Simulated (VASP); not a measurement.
# PbSe (Cmcm) in VASP: single point with PBE-based screened hybrid with 100 % exact exchange

Aim: the single point of PbSe with PBE-based screened hybrid with 100 % exact exchange.

Everything below comes from runs of VASP 6.6.1. Logs are shortened: lines on timing, memory, paths and dates and some standing lists are left out, and cuts for length are marked.

### Step 1. The cell of the first run

It takes space group Cmcm (No. 63, orthorhombic). The conventional cell has a = 4.275 Å, b = 11.994 Å, c = 4.433 Å, α = 90.00°, β = 90.00°, γ = 90.00°. Within 3.9 Å of Pb (site symmetry m2m) lie 7 Se at 2.81 to 3.84 Å and 2 Pb at 3.80 Å. Within 4.1 Å of Se (site symmetry m2m) lie 7 Pb at 2.81 to 3.84 Å and 6 Se at 3.97 to 4.10 Å.

### Step 2. Single point, PBE-based screened hybrid with 100 % exact exchange

The input, POSCAR:

```
PbSe
1.0
    2.1377037839     -5.9967639064      0.0000000000
    2.1377037839      5.9967639064      0.0000000000
    0.0000000000      0.0000000000      4.4334889037
Pb Se
2 2
Direct
    0.6284359950      0.3715640050      0.7500000000
    0.3715640050      0.6284359950      0.2500000000
    0.8626836362      0.1373163638      0.7500000000
    0.1373163638      0.8626836362      0.2500000000
```

The input, INCAR.step1:

```
SYSTEM = PbSe
PREC     = Accurate       ! precision mode
ENCUT    = 520            ! plane-wave cutoff, eV
EDIFF    = 1E-5           ! SCF threshold, eV
ISMEAR   = 0              ! smearing method
SIGMA    = 0.01           ! smearing width, eV
LREAL    = .FALSE.        ! projectors in reciprocal space
LASPH    = .TRUE.         ! aspherical terms in the spheres
NELM     = 100            ! most SCF steps
ALGO     = Normal         ! electronic algorithm
ISIF     = 2              ! what is computed and relaxed
LWAVE    = .TRUE.         ! write WAVECAR
NBANDS   = 28             ! bands
GGA      = PE             ! functional
KPAR     = 4
```

The input, INCAR.step2:

```
SYSTEM = PbSe
PREC     = Accurate       ! precision mode
ENCUT    = 520            ! plane-wave cutoff, eV
EDIFF    = 1E-6           ! SCF threshold, eV
ISMEAR   = 0              ! smearing method
SIGMA    = 0.01           ! smearing width, eV
LREAL    = .FALSE.        ! projectors in reciprocal space
LASPH    = .TRUE.         ! aspherical terms in the spheres
NELM     = 100            ! most SCF steps
ALGO     = Normal         ! electronic algorithm
ISIF     = 2              ! what is computed and relaxed
LWAVE    = .FALSE.        ! write WAVECAR
LCHARG   = .TRUE.         ! write CHGCAR
GGA      = PE             ! functional
LHFCALC  = .TRUE.         ! exact exchange
AEXX     = 1.0            ! exact-exchange fraction
HFSCREEN = 0.5            ! screening, 1/A
PRECFOCK = Normal       
LVHAR    = .TRUE.       
NBANDS   = 28             ! bands
ISTART   = 1            
ALDAC    = 1.0          
AGGAC    = 1.0          
KPAR     = 4
```

The input, KPOINTS:

```
Automatic mesh
0
G
  4 4 4
  0 0 0
```

Potentials or basis: VASP PAW PBE potentials, release 64 (Pb_d, Se).

Started as:

```sh
$ cat potpaw_PBE.64/Pb_d/POTCAR potpaw_PBE.64/Se/POTCAR > POTCAR
$ cp INCAR.step1 INCAR
$ mpirun -np 4 vasp_std > vasp.out
$ cp INCAR.step2 INCAR
$ mpirun -np 4 vasp_std > vasp.out
```

OUTCAR:

```text
SYSTEM = PbSe
   PREC = Accurate
   ENCUT = 520
   EDIFF = 1E-6
   ISMEAR = 0
   LREAL = .FALSE.
   LASPH = .TRUE.
   NELM = 100
   ISIF = 2
   GGA = PE
   LHFCALC = .TRUE.
   AEXX = 1.0
   HFSCREEN = 0.5
   PRECFOCK = Normal
   ISTART = 1

 ion  position               nearest neighbor table
   1  0.628  0.372  0.750-   3 2.81   4 3.08   4 3.08   4 3.08   4 3.08   2 3.80   2 3.80
   2  0.372  0.628  0.250-   4 2.81   3 3.08   3 3.08   3 3.08   3 3.08   1 3.80   1 3.80
   3  0.863  0.137  0.750-   1 2.81   2 3.08   2 3.08   2 3.08   2 3.08
   4  0.137  0.863  0.250-   2 2.81   1 3.08   1 3.08   1 3.08   1 3.08

  LATTYP: Found a base centered orthorhombic cell.
 ALAT       =     4.2754075678
 B/A-ratio  =     2.8052361377
 C/A-ratio  =     1.0369745652

  Lattice vectors:

 A1 = (   2.1377037839,  -5.9967639064,   0.0000000000)
 A2 = (   2.1377037839,   5.9967639064,   0.0000000000)
 A3 = (   0.0000000000,   0.0000000000,   4.4334889037)

Analysis of symmetry for initial positions (statically):
=====================================================================
 Subroutine PRICEL returns:
 Original cell was already a primitive cell.

 Routine SETGRP: Setting up the symmetry group for a
 base centered orthorhombic supercell.

 Subroutine GETGRP returns: Found  8 space group operations
 (whereof  4 operations were pure point group operations)
 out of a pool of  8 trial point group operations.

The static configuration has the point symmetry C_2h.
 The point group associated with its full space group is D_2h.

Analysis of symmetry for dynamics (positions and initial velocities):
=====================================================================
 Subroutine PRICEL returns:
 Original cell was already a primitive cell.

 Routine SETGRP: Setting up the symmetry group for a
 base centered orthorhombic supercell.

 Subroutine GETGRP returns: Found  8 space group operations
 (whereof  4 operations were pure point group operations)
 out of a pool of  8 trial point group operations.

The dynamic configuration has the point symmetry C_2h.
 The point group associated with its full space group is D_2h.

 Subroutine INISYM returns: Found  8 space group operations
 (whereof  4 operations are pure point group operations),
[... 97 lines left out ...]
   LREAL  =      F    real-space projection
   EDIFFG = 0.1E-04   stopping-criterion for IOM
   NSW    =      0    number of steps for IOM
   IBRION =     -1    ionic relax: 0-MD 1-quasi-New 2-CG
   NFREE  =      0    steps in history (QN), initial steepest desc. (CG)
   ISIF   =      2    stress and relaxation
   ISYM   =      3    0-nonsym 1-usesym 2-fastsym
   POTIM  = 0.5000    time-step for ionic-motion
   TEBEG  =    0.0;   TEEND  =   0.0 temperature during run
   PSTRESS=    0.0 pullay stress
   NELECT =      40.0000    total number of electrons
   NUPDOWN=      -1.0000    fix difference up-down
   EMIN   =  10.00;   EMAX   =-10.00  energy-range for DOS
   EFERMI =   0.00;   METHOD = LEGACY
   ISMEAR =     0;   SIGMA  =   0.01  broadening in eV -4-tet -1-fermi 0-gaus
   EFERMI_NEDOS =   21; number of points for ismear=-14 and -15
   IALGO  =     38    algorithm
   IMIX   =      1    mixing-type and parameters
     AMIX     =   0.40;   BMIX     =  1.00
     AMIX_MAG =   1.60;   BMIX_MAG =  1.00
  volume/ion in A,a.u.               =      28.42       191.77
  Fermi-wavevector in a.u.,A,eV,Ry     =   1.155797  2.184139 18.175561  1.335866
  Thomas-Fermi vector in A             =   2.292422
   LORBIT       =      0    0 simple, 1 ext, 2 COOP (PROOUT), +10 PAW based schemes
   GGA     = PE    functional components
   LHFCALC =     T    Hartree Fock is set to
   PRECFOCK=normal    Normal, Fast or Accurate (Low or Medium for compatibility)
   ENCUT4O =  -1.0   cutoff for four orbital integrals eV
   NKREDX  =     1    reduce k-point grid by
   NKREDY  =     1    reduce k-point grid by
   NKREDZ  =     1    reduce k-point grid by
   AEXX    =    1.0000 exact exchange contribution
   HFSCREEN=    0.5000 screening length (either q_TF or 0.3 A-1)
   HFSCREENC=   0.5000 screening length for correlation (either q_TF or 0.3 A-1)
   ENCUTFOCK=  -1.0 apply spherical cutoff to Coloumb kernel
   IVDW    =     0    specifies the selected vdW correction
   LEPSILON=     F    determine dielectric tensor
   LRPA    =     F    only Hartree local field effects (RPA)
 non-spin polarized calculation
 Gauss-broadening in eV      SIGMA  =   0.01
  energy-cutoff  :      520.00
  volume of cell :      113.67
 maximum number of plane-waves:      3088
  NGX = 36; NGY = 36; NGZ = 28

 number of electron      39.9999996 magnetization

 Free energy of the ion-electron system (eV)
  ---------------------------------------------------
  ext. energy  EPLUGINS =         0.00000000
  ---------------------------------------------------
  free energy    TOTEN  =       -23.26150482 eV

  energy without entropy =      -23.26150482  energy(sigma->0) =      -23.26150482

 E-fermi :   3.9240     XC(G=0):  -4.7473

 val. band max:        3.8082504448   @ k =   0.0000   0.0000   0.5000
 cond. band min:       5.8197976973   @ k =   0.5000   0.5000   0.0000
 fundamental gap:      2.0115472525
 Fermi energy:         3.9240390905

 k-point     1 :       0.0000    0.0000    0.0000
  band No.  band energies     occupation
      1     -18.0793      2.00000
      2     -17.9788      2.00000
      3     -17.9746      2.00000
      4     -17.9710      2.00000
      5     -17.9579      2.00000
      6     -17.9566      2.00000
[... 640 lines left out ...]
     27      13.5440      0.00000
     28      13.5440      0.00000

------------------------ aborting loop because EDIFF is reached ----------------------------------------

  FORCE on cell =-STRESS in cart. coord.  units (eV):
  Direction    XX          YY          ZZ          XY          YZ          ZX
  --------------------------------------------------------------------------------------
  -------------------------------------------------------------------------------------
  Total       -0.9550058     -1.5963511     -1.0764423      0.0000000     -0.0000000      0.0000000
  in kB      -13.4609739    -22.5008488    -15.1726435      0.0000000     -0.0000000      0.0000000
  external PRESSURE =     -17.0448221 kB  Pullay stress =       0.0000000 kB

 VOLUME and BASIS-vectors are now :
 -----------------------------------------------------------------------------
  energy-cutoff  :      520.00
  volume of cell :      113.67
      direct lattice vectors                 reciprocal lattice vectors
     2.137703784 -5.996763906  0.000000000     0.233895830 -0.083378303  0.000000000
     2.137703784  5.996763906  0.000000000     0.233895830  0.083378303  0.000000000
     0.000000000  0.000000000  4.433488904     0.000000000  0.000000000  0.225555995

 POSITION                                       TOTAL-FORCE (eV/Angst)
 -----------------------------------------------------------------------------------
      2.13770     -1.54040      3.32512         0.000000     -0.318434     -0.000000
      2.13770      1.54040      1.10837         0.000000      0.318434      0.000000
      2.13770     -4.34986      3.32512         0.000000      0.393991      0.000000
      2.13770      4.34986      1.10837         0.000000     -0.393991     -0.000000
 -----------------------------------------------------------------------------------
    total drift:                                0.000001     -0.000000     -0.000000

  FREE ENERGIE OF THE ION-ELECTRON SYSTEM (eV)
  ---------------------------------------------------
  free  energy   TOTEN  =       -23.2615048248 eV

  energy  without entropy=      -23.2615048248  energy(sigma->0) =      -23.26150482
```

Wall time 62 min (4 MPI ranks of Intel Xeon Platinum 8488C (Sapphire Rapids), shared host); peak memory 0.45 GiB.

What came out:

* Free energy: -23.2615 eV
* Pressure: -1.7 GPa
* Largest force: 0.394 eV/Å
* Band gap on the k mesh: 2.01 eV (least direct gap 2.41 eV)

Forces in eV/Å, atoms in the order of the input:
```
Pb   0.000 -0.318  0.000
Pb   0.000  0.318  0.000
Se   0.000  0.394  0.000
Se   0.000 -0.394  0.000
```

Levels at points of the mesh, in eV from the valence-band top:
```tsv
k point	band 17	band 18	band 19	band 20	band 21	band 22	band 23	band 24
(0.00, 0.00, 0.00)	-2.84	-2.20	-1.83	-0.72	5.50	5.74	6.22	6.91
(0.50, 0.00, 0.00)	-1.89	-1.48	-0.55	-0.21	2.51	2.60	2.66	3.89
(0.50, 0.50, 0.00)	-2.53	-2.02	-1.60	-0.76	2.01	5.60	5.63	5.73
(0.00, 0.00, 0.50)	-1.48	-1.48	0.00	0.00	2.50	2.50	3.41	3.41
(0.50, 0.00, 0.50)	-3.94	-3.94	-1.70	-1.70	4.27	4.27	7.13	7.13
(0.50, 0.50, 0.50)	-1.42	-1.42	-0.33	-0.33	2.39	2.39	4.03	4.03
```

Caveat: the PAW data sets were made with another functional, which shifts forces and pressure a little; spin-orbit coupling is left out, which moves the levels of the heavy elements.
